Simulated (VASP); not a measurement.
Tb2GeO, 4 atoms in the cell. Symmetry: P4/mmm, No. 123, tetragonal system. The conventional cell has a = 3.174 Å, b = 3.174 Å, c = 7.085 Å, α = 90.00°, β = 90.00°, γ = 90.00°. Within 3.6 Å of Tb (site symmetry 4mm) lie 4 O at 2.75 Å and 4 Ge at 2.98 Å and 5 Tb at 3.17 Å. Ge (site symmetry 4/mmm) has 8 Tb at 2.98 Å and 4 Ge at 3.17 Å and 2 O at 3.54 Å within 3.9 Å. Within 3.6 Å of O (site symmetry 4/mmm) lie 8 Tb at 2.75 Å and 4 O at 3.17 Å and 2 Ge at 3.54 Å. The cell was built from a structure type or drawn by symmetry, and may not be a known phase.

- Program: VASP 6.6.1
- Task: single point
- Functional: PBE
- Potentials or basis: VASP PAW PBE potentials, release 64 (Tb_3, Ge_d, O), 4f in core
- Cutoff: 600 eV
- k mesh: 4 × 4 × 2
- Occupations: gaussian, width 0.15 eV
- Spin: no spin polarisation
- Dipole correction: no
- Mended: yes
- Further INCAR settings: ALGO = Normal; EDIFF = 1e-06; NBANDS = 27

Potentials or basis: VASP PAW PBE potentials, release 64 (Tb_3, Ge_d, O), 4f in core.

The run is started by

```sh
$ cat potpaw_PBE.64/Tb_3/POTCAR potpaw_PBE.64/Ge_d/POTCAR potpaw_PBE.64/O/POTCAR > POTCAR
$ mpirun -np 1 vasp_std > vasp.out
```

Hardware: 1 thread of Intel(R) Xeon(R) 6975P-C (Granite Rapids) (shared host).

Task: Estimate the wall time of this run.

Result: Run time: 14 s on 1 thread of Intel(R) Xeon(R) 6975P-C (Granite Rapids), with other jobs on the host, peak memory 0.21 GiB. Counts: scf iterations 14, k points 12.
